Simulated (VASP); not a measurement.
Write the native input for VASP 6.6.1 that does the following.

- Task: single point
- Functional: PBE
- Potentials or basis: VASP PAW PBE potentials, release 64 (Co)
- Cutoff: 520 eV
- k mesh: 12 × 12 × 12
- Occupations: fermi-dirac, width 0.05 eV
- Spin: no spin polarisation
- Dipole correction: no
- Further INCAR settings: ALGO = Normal; EDIFF = 1e-06; NBANDS = 16

The structure of Co lies in POSCAR:

```
Co
1.0
    2.8046400000      0.0000000000      0.0000000000
    0.0000000000      2.8046400000      0.0000000000
    0.0000000000      0.0000000000      2.8046400000
Co
2
Direct
    0.0000000000      0.0000000000      0.0000000000
    0.5000000000      0.5000000000      0.5000000000
```

The input as run:

INCAR

```
PREC = Accurate ; ENCUT = 520
EDIFF = 1E-6 ; ISMEAR = -1
SIGMA = 0.05 ; LREAL = False
LASPH = True ; NELM = 80
ALGO = Normal ; ISIF = 2
LWAVE = False ; LCHARG = False
GGA = PE ; NBANDS = 16
```

KPOINTS

```
Automatic mesh
0
Gamma
  12 12 12
```

Potentials or basis: VASP PAW PBE potentials, release 64 (Co).

Launch:

```bash
$ cat potpaw_PBE.64/Co/POTCAR > POTCAR
$ mpirun -np 1 vasp_std > vasp.out
```

Results of the run:

The pressure is -9.9 GPa. The band gap on the k mesh is zero (band 9 reaches 10.58 eV, above the bottom of band 10 at 9.24 eV).

Caveat: the run has no spin polarisation.

Wall time 35 s on 1 thread of Intel Xeon 8259CL (shared host), peak memory 0.15 GiB.
